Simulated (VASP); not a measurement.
# Ga36H3N37 in VASP: single point with PBE+D4

Aim: the single point of Ga36H3N37 with PBE+D4.

All numbers are computed with VASP 6.6.1; they aren't measurements. Logs are shortened: lines on timing, memory, paths and dates and some standing lists are left out, and cuts for length are marked.

### Step 1. The cell of the first run

The cell holds a slab with vacuum, 76 atoms: a = 9.567 Å, b = 10.370 Å, c = 21.944 Å, α = 90.00°, β = 90.00°, γ = 90.00°.

### Step 2. Single point, PBE+D4

Contents of INCAR:

```
PREC = Accurate
ENCUT = 520
EDIFF = 1E-6
ISMEAR = 0
SIGMA = 0.03
LREAL = Auto
LASPH = True
NELM = 120
ALGO = Normal
ISIF = 2
LWAVE = False
LCHARG = False
GGA = PE
IVDW = 13
NBANDS = 372
GGA_COMPAT = False
NELMDL = -8
```

Contents of KPOINTS:

```
regular mesh
0
Gamma
  1 1 1
```

Contents of POSCAR:

```
Ga36H3N37
1.0
    9.5670000000      0.0000000000      0.0000000000
    0.0000000000     10.3700000000      0.0000000000
    0.0000000000      0.0000000000     21.9440950296
Ga N H
36 37 3
Direct
    0.1666666700      0.0000000000      0.1139258600
    0.0000000000      0.2500000000      0.1558772400
   -0.0003345300      0.0055879100      0.2415248700
    0.1664299100      0.2577972400      0.2808842900
    0.1627580800      0.0030489700      0.3680129300
    0.0002650300      0.2711714200      0.3968899500
    0.1666666700      0.5000000000      0.1139258600
    0.0000000000      0.7500000000      0.1558772400
   -0.0001632300      0.5071262300      0.2414738900
    0.1686420600      0.7552708100      0.2827006500
    0.1659035400      0.5072863500      0.3705793000
    0.0029090300      0.7694033300      0.3983006700
    0.5000000000      0.0000000000      0.1139258600
    0.3333333300      0.2500000000      0.1558772400
    0.3333677000      0.0066837900      0.2407529500
    0.5002529900      0.2579115800      0.2809282800
    0.5038249600      0.0032510700      0.3681676400
    0.3332735600      0.2733312500      0.3956310800
    0.5000000000      0.5000000000      0.1139258600
    0.3333333300      0.7500000000      0.1558772400
    0.3333582300      0.5067284100      0.2413725500
    0.4979563700      0.7553111100      0.2828351800
    0.5004407800      0.5074923600      0.3708511000
    0.3320360200      0.7524687600      0.4149153300
    0.8333333300      0.0000000000      0.1139258600
    0.6666666700      0.2500000000      0.1558772400
    0.6669319200      0.0055577000      0.2415438200
    0.8333093000      0.2571466100      0.2812964100
    0.8334108500      0.0034310400      0.3718929100
    0.6664504900      0.2715641100      0.3969487200
    0.8333333300      0.5000000000      0.1139258600
    0.6666666700      0.7500000000      0.1558772400
    0.6667684800      0.5072170900      0.2415105100
    0.8336713500      0.7564631600      0.2816674300
    0.8333506200      0.5048358700      0.3712766400
    0.6651950400      0.7695882500      0.3972544100
    0.1666666700      0.1885000000      0.1139258600
    0.0000000000      0.4385000000      0.1558772400
   -0.0000268100      0.1928199200      0.2427119000
    0.1665866400      0.4448360700      0.2819293400
    0.1672009800      0.1907781600      0.3684919400
    0.0004077000      0.4450512200      0.4079517900
    0.1666666700      0.6885000000      0.1139258600
    0.0000000000      0.9385000000      0.1558772400
    0.0006155700      0.6941089900      0.2427219500
    0.1679239800      0.9440180600      0.2819578600
    0.1691990900      0.6945376600      0.3678022200
    0.0009943400      0.9449238300      0.4087805000
    0.5000000000      0.1885000000      0.1139258600
    0.3333333300      0.4385000000      0.1558772400
    0.3333901800      0.1935432900      0.2426528100
    0.5000639300      0.4450194100      0.2820820500
    0.4996011900      0.1909760900      0.3686091300
    0.3331146400      0.4464766200      0.4076308600
    0.5000000000      0.6885000000      0.1139258600
    0.3333333300      0.9385000000      0.1558772400
    0.3334437900      0.6933904400      0.2420960500
    0.4987374600      0.9440766400      0.2821084000
    0.4974163700      0.6948669800      0.3684018200
    0.3334510000      0.9422063700      0.4072176100
    0.8333333300      0.1885000000      0.1139258600
    0.6666666700      0.4385000000      0.1558772400
    0.6666256900      0.1928259000      0.2427262000
    0.8332837400      0.4447193300      0.2821463900
    0.8332102200      0.1914425700      0.3687508900
    0.6661880400      0.4455008900      0.4082283000
    0.8333333300      0.6885000000      0.1139258600
    0.6666666700      0.9385000000      0.1558772400
    0.6661974800      0.6942416400      0.2428954600
    0.8332898300      0.9443954300      0.2826709400
    0.8340752700      0.6925899000      0.3693118100
    0.6656442700      0.9447093800      0.4089536700
    0.3071743500      0.7054867400      0.4965429400
    0.3185668800      0.6079666700      0.5014035000
    0.3736587200      0.7484749400      0.5266985100
    0.3318705800      0.9759162700      0.4511301000
```

Potentials or basis: VASP PAW PBE potentials, release 64 (Ga_d, N, H).

Started as:

```
> cat potpaw_PBE.64/Ga_d/POTCAR potpaw_PBE.64/N/POTCAR potpaw_PBE.64/H/POTCAR > POTCAR
> mpirun -np 1 vasp_gam > vasp.out
```

OUTCAR:

```text
PREC = Accurate
   ENCUT = 520
   EDIFF = 1E-6
   ISMEAR = 0
   LREAL = Auto
   LASPH = True
   NELM = 120
   ISIF = 2
   GGA = PE
   IVDW = 13
   NELMDL = -8

 ion  position               nearest neighbor table
   1  0.167  0.000  0.114-  56 1.95  44 1.95  37 1.95
   2  0.000  0.250  0.156-  37 1.95  61 1.95  38 1.95  39 2.00
   3  1.000  0.006  0.242-  70 1.94  39 1.94  46 1.95  44 2.00
   4  0.166  0.258  0.281-  39 1.92  51 1.92  40 1.94  41 2.04
   5  0.163  0.003  0.368-  48 1.89  41 1.95  60 1.95  46 1.99
   6  0.000  0.271  0.397-  42 1.82  65 1.90  41 1.91
   7  0.167  0.500  0.114-  50 1.95  38 1.95  43 1.95
   8  0.000  0.750  0.156-  43 1.95  67 1.95  44 1.95  45 1.99
   9  1.000  0.507  0.241-  40 1.94  64 1.94  45 1.94  38 2.01
  10  0.169  0.755  0.283-  57 1.92  45 1.94  46 1.96  47 1.97
  11  0.166  0.507  0.371-  42 1.90  54 1.90  47 1.94  40 2.05
  12  0.003  0.769  0.398-  48 1.83  47 1.89  71 1.91
  13  0.500  0.000  0.114-  56 1.95  68 1.95  49 1.95
  14  0.333  0.250  0.156-  37 1.95  49 1.95  50 1.95  51 1.99
  15  0.333  0.007  0.241-  46 1.94  58 1.94  51 1.94  56 1.99
  16  0.500  0.258  0.281-  63 1.92  51 1.92  52 1.94  53 2.05
  17  0.504  0.003  0.368-  72 1.89  53 1.95  60 1.95  58 1.99
[... 45 lines left out ...]
  63  0.667  0.193  0.243-  16 1.92  28 1.92  27 1.94  26 2.00
  64  0.833  0.445  0.282-  33 1.94   9 1.94  28 1.95  35 2.05
  65  0.833  0.191  0.369-  30 1.90   6 1.90  29 1.95  28 2.04
  66  0.666  0.446  0.408-  30 1.82  35 1.90  23 1.90
  67  0.833  0.688  0.114-  32 1.95   8 1.95  31 1.95
  68  0.667  0.938  0.156-  25 1.95  13 1.95  32 1.95  27 2.00
  69  0.666  0.694  0.243-  34 1.93  22 1.94  33 1.94  32 2.00
  70  0.833  0.944  0.283-  27 1.94   3 1.94  34 1.95  29 2.05
  71  0.834  0.693  0.369-  36 1.90  12 1.91  35 1.95  34 2.03
  72  0.666  0.945  0.409-  36 1.83  17 1.89  29 1.90
  73  0.307  0.705  0.497-  75 1.02  74 1.02  24 1.87
  74  0.319  0.608  0.501-  73 1.02
  75  0.374  0.748  0.527-  73 1.02
  76  0.332  0.976  0.451-  60 1.03

  LATTYP: Found a simple orthorhombic cell.
 ALAT       =     9.5670000000
 B/A-ratio  =     1.0839343577
 C/A-ratio  =     2.2937279220

  Lattice vectors:

 A1 = (   9.5670000000,   0.0000000000,   0.0000000000)
 A2 = (   0.0000000000,  10.3700000000,   0.0000000000)
 A3 = (   0.0000000000,   0.0000000000,  21.9440950296)

Analysis of symmetry for initial positions (statically):
=====================================================================
 Subroutine PRICEL returns:
 Original cell was already a primitive cell.

 Routine SETGRP: Setting up the symmetry group for a
 simple orthorhombic supercell.

 Subroutine GETGRP returns: Found  1 space group operations
 (whereof  1 operations were pure point group operations)
 out of a pool of  8 trial point group operations.

The static configuration has the point symmetry C_1 .

Analysis of symmetry for dynamics (positions and initial velocities):
=====================================================================
 Subroutine PRICEL returns:
 Original cell was already a primitive cell.

 Routine SETGRP: Setting up the symmetry group for a
 simple orthorhombic supercell.

 Subroutine GETGRP returns: Found  1 space group operations
 (whereof  1 operations were pure point group operations)
 out of a pool of  8 trial point group operations.

The dynamic configuration has the point symmetry C_1 .

 Subroutine INISYM returns: Found  1 space group operations
 (whereof  1 operations are pure point group operations),
 and found     1 'primitive' translations

[... 182 lines left out ...]
     0.104525975  0.000000000  0.000000000     1.000000000  0.000000000  0.000000000
     0.000000000  0.096432015  0.000000000     0.000000000  1.000000000  0.000000000
     0.000000000  0.000000000  0.045570346     0.000000000  0.000000000  1.000000000

  Length of vectors
     0.104525975  0.096432015  0.045570346

  Shift w.r.t. Gamma in fractional coordinates (k-lattice)
     0.000000000  0.000000000  0.000000000

 Subroutine IBZKPT returns following result:
 ===========================================

 Found      1 irreducible k-points:

 Following reciprocal coordinates:
            Coordinates               Weight
  0.000000  0.000000  0.000000      1.000000
   k-points           NKPTS =      1   k-points in BZ     NKDIM =      1   number of bands    NBANDS=    372
   number of dos      NEDOS =    301   number of ions     NIONS =     76
   total plane-waves  NPLWV = 967680
   dimension x,y,z NGX =    72 NGY =   80 NGZ =  168
   dimension x,y,z NGXF=   144 NGYF=  160 NGZF=  336
   ions per type =              36  37   3
   NGX,Y,Z   is equivalent  to a cutoff of  12.51, 12.83, 12.73 a.u.
   NGXF,Y,Z  is equivalent  to a cutoff of  25.02, 25.65, 25.45 a.u.
 SYSTEM =  unknown system
   PREC   = accura    normal or accurate (medium, high low for compatibility)
   ISTART =      0    job   : 0-new  1-cont  2-samecut
   ICHARG =      2    charge: 1-file 2-atom 10-const
   ISPIN  =      1    spin polarized calculation?
   LNONCOLLINEAR =      F non collinear calculations
   LSORBIT =      F    spin-orbit coupling
   LASPH  =      T    aspherical Exc in radial PAW
   ENCUT  =  520.0 eV  38.22 Ry    6.18 a.u.  17.79 19.28 40.80*2*pi/ulx,y,z
   NELM   =    120;   NELMIN=  2; NELMDL= -8     # of ELM steps
   EDIFF  = 0.1E-05   stopping-criterion for ELM
   LREAL  =      T    real-space projection
   EDIFFG = 0.1E-04   stopping-criterion for IOM
   NSW    =      0    number of steps for IOM
   IBRION =     -1    ionic relax: 0-MD 1-quasi-New 2-CG
   NFREE  =      0    steps in history (QN), initial steepest desc. (CG)
   ISIF   =      2    stress and relaxation
   ISYM   =      2    0-nonsym 1-usesym 2-fastsym
   POTIM  = 0.5000    time-step for ionic-motion
   TEBEG  =    0.0;   TEEND  =   0.0 temperature during run
   PSTRESS=    0.0 pullay stress
   NELECT =     656.0000    total number of electrons
   NUPDOWN=      -1.0000    fix difference up-down
   EMIN   =  10.00;   EMAX   =-10.00  energy-range for DOS
   EFERMI =   0.00;   METHOD = LEGACY
   ISMEAR =     0;   SIGMA  =   0.03  broadening in eV -4-tet -1-fermi 0-gaus
   EFERMI_NEDOS =   21; number of points for ismear=-14 and -15
   IALGO  =     38    algorithm
   IMIX   =      4    mixing-type and parameters
     AMIX     =   0.40;   BMIX     =  1.00
     AMIX_MAG =   1.60;   BMIX_MAG =  1.00
  volume/ion in A,a.u.               =      28.65       193.31
  Fermi-wavevector in a.u.,A,eV,Ry     =   1.097536  2.074042 16.389373  1.204585
  Thomas-Fermi vector in A             =   2.233898
   LORBIT       =      0    0 simple, 1 ext, 2 COOP (PROOUT), +10 PAW based schemes
   GGA     = PE    functional components
   LHFCALC =     F    Hartree Fock is set to
   AEXX    =    0.0000 exact exchange contribution
   IVDW    =    13    specifies the selected vdW correction
   LEPSILON=     F    determine dielectric tensor
   LRPA    =     F    only Hartree local field effects (RPA)
 non-spin polarized calculation
 Gauss-broadening in eV      SIGMA  =   0.03
  energy-cutoff  :      520.00
  volume of cell :     2177.07
 maximum number of plane-waves:     29305
 NGX is ok and might be reduce to    70
   NGX = 35   NGY = 39   NGZ = 81

 number of electron     655.9999956 magnetization

 Free energy of the ion-electron system (eV)
  ---------------------------------------------------
  ext. energy  EPLUGINS =         0.00000000
  ---------------------------------------------------
  free energy    TOTEN  =      -434.46493712 eV

  energy without entropy =     -434.46493712  energy(sigma->0) =     -434.46493712

 E-fermi :  -0.7159     XC(G=0):  -5.2175

 val. band max:       -0.9180735589   @ k =   0.0000   0.0000   0.0000
 cond. band min:      -0.2148244685   @ k =   0.0000   0.0000   0.0000
 fundamental gap:      0.7032490903
 Fermi energy:        -0.7159365794

 k-point     1 :       0.0000    0.0000    0.0000
  band No.  band energies     occupation
      1     -17.3406      2.00000
      2     -17.0417      2.00000
      3     -16.9766      2.00000
      4     -16.8980      2.00000
      5     -16.8820      2.00000
      6     -16.8187      2.00000
[... 332 lines left out ...]
    339       2.1022      0.00000
    340       2.7026      0.00000
 [bands above 340 left out]

------------------------ aborting loop because EDIFF is reached ----------------------------------------

  DFT-D4 for vdW energy calculation

  Edisp (eV):  -22.71546

  FORCE on cell =-STRESS in cart. coord.  units (eV):
  Direction    XX          YY          ZZ          XY          YZ          ZX
  --------------------------------------------------------------------------------------
  -------------------------------------------------------------------------------------
  Total      12.78718   -14.38322   -18.05684     0.09732    -7.15867    -0.01172
  in kB       9.41051   -10.58509   -13.28863     0.07162    -5.26830    -0.00863
  external pressure =       -4.82 kB  Pullay stress =        0.00 kB

 VOLUME and BASIS-vectors are now :
 -----------------------------------------------------------------------------
  energy-cutoff  :      520.00
  volume of cell :     2177.07
      direct lattice vectors                 reciprocal lattice vectors
     9.567000000  0.000000000  0.000000000     0.104525975  0.000000000  0.000000000
     0.000000000 10.370000000  0.000000000     0.000000000  0.096432015  0.000000000
     0.000000000  0.000000000 21.944095030     0.000000000  0.000000000  0.045570346

 POSITION                                       TOTAL-FORCE (eV/Angst)
 -----------------------------------------------------------------------------------
      1.59450      0.00000      2.50000        -0.016668      1.912574      1.607110
      0.00000      2.59250      3.42058        -0.003822     -0.949454     -1.193240
      9.56380      0.05795      5.30004         0.002432      0.008556      0.028810
      1.59223      2.67336      6.16375         0.002416      0.006574     -0.043542
      1.55711      0.03162      8.07571        -0.004217     -0.001794     -0.027392
      0.00254      2.81205      8.70939        -0.000964      0.025699     -0.048750
[... 68 lines left out ...]
      3.57479      7.76169     11.55792        -0.026119      0.002588      0.002563
      3.17501     10.12025      9.89964        -0.001575     -0.003624     -0.008527
 -----------------------------------------------------------------------------------
    total drift:                                0.004200     -0.014125      0.002557

  FREE ENERGIE OF THE ION-ELECTRON SYSTEM (eV)
  ---------------------------------------------------
  free  energy   TOTEN  =      -457.1803921466 eV

  energy  without entropy=     -457.1803921466  energy(sigma->0) =     -457.18039215
```

Run time: 1.5 h. Hardware: 1 thread of Intel Xeon 8259CL, shared host; peak memory 1.8 GiB.

What came out:

| Item | Value |
| --- | --- |
| Free energy | -457.1804 eV |
| Largest force | 2.521 eV/Å |
| Band gap on the k mesh | 0.70 eV |
| Dispersion energy per atom | -0.299 eV |

Forces on the atoms (eV/Å):
```
Ga  -0.017  1.913  1.607
Ga  -0.004 -0.949 -1.193
Ga   0.002  0.009  0.029
Ga   0.002  0.007 -0.044
Ga  -0.004 -0.002 -0.027
Ga  -0.001  0.026 -0.049
Ga   0.000  1.929  1.597
Ga   0.021 -1.004 -1.118
Ga  -0.001  0.004  0.032
Ga   0.008 -0.003 -0.024
Ga   0.002  0.011 -0.012
Ga   0.015  0.015 -0.049
Ga   0.016  1.913  1.604
Ga   0.002 -0.913 -1.237
Ga  -0.001  0.001  0.037
Ga  -0.002  0.009 -0.043
Ga  -0.002  0.001 -0.031
Ga  -0.003  0.031 -0.050
Ga   0.000  1.928  1.597
Ga   0.003 -1.012 -1.165
Ga   0.000  0.008  0.032
Ga  -0.009  0.002 -0.032
Ga  -0.006  0.006 -0.013
Ga  -0.012 -0.006 -0.045
Ga   0.000  1.915  1.639
Ga   0.002 -0.951 -1.191
Ga   0.000  0.010  0.027
Ga  -0.001  0.004 -0.043
Ga   0.007  0.014 -0.020
Ga   0.003  0.024 -0.050
Ga   0.000  1.918  1.587
Ga  -0.021 -1.004 -1.105
Ga   0.000  0.003  0.032
Ga   0.004  0.003 -0.041
Ga   0.004  0.007 -0.014
Ga  -0.001  0.017 -0.052
N    0.004 -0.640  0.479
N   -0.005 -0.328 -0.727
N    0.000 -0.003  0.020
N    0.000 -0.009 -0.022
N    0.000  0.004 -0.011
N   -0.001 -0.032 -0.083
N   -0.009 -0.617  0.457
N    0.003 -0.304 -0.710
N   -0.004 -0.004  0.018
N    0.001 -0.001 -0.016
N   -0.013 -0.007 -0.028
N    0.004 -0.028 -0.084
N   -0.003 -0.640  0.478
N    0.002 -0.343 -0.757
N    0.000 -0.005  0.017
N    0.002 -0.010 -0.023
N    0.001  0.002 -0.013
N    0.002 -0.034 -0.080
N    0.015 -0.617  0.458
N    0.003 -0.306 -0.776
N    0.000 -0.004  0.018
N   -0.001 -0.003 -0.013
N    0.007 -0.008 -0.012
N    0.004  0.019 -0.039
N   -0.001 -0.644  0.470
N    0.001 -0.322 -0.718
N    0.000 -0.003  0.019
N   -0.002 -0.007 -0.022
N    0.000  0.002 -0.012
N    0.000 -0.032 -0.083
N   -0.004 -0.613  0.474
N   -0.007 -0.304 -0.704
N    0.001 -0.005  0.020
N   -0.002 -0.005 -0.019
N   -0.005 -0.001 -0.015
N   -0.006 -0.030 -0.081
N    0.054 -0.017 -0.062
H   -0.021  0.017  0.016
H   -0.026  0.003  0.003
H   -0.002 -0.004 -0.009
```

Caveat: the k points lie up to 0.66 Å⁻¹ apart; there is no dipole correction, which matters where the two faces differ; semilocal functionals underestimate gaps, and a narrow one can read as zero.
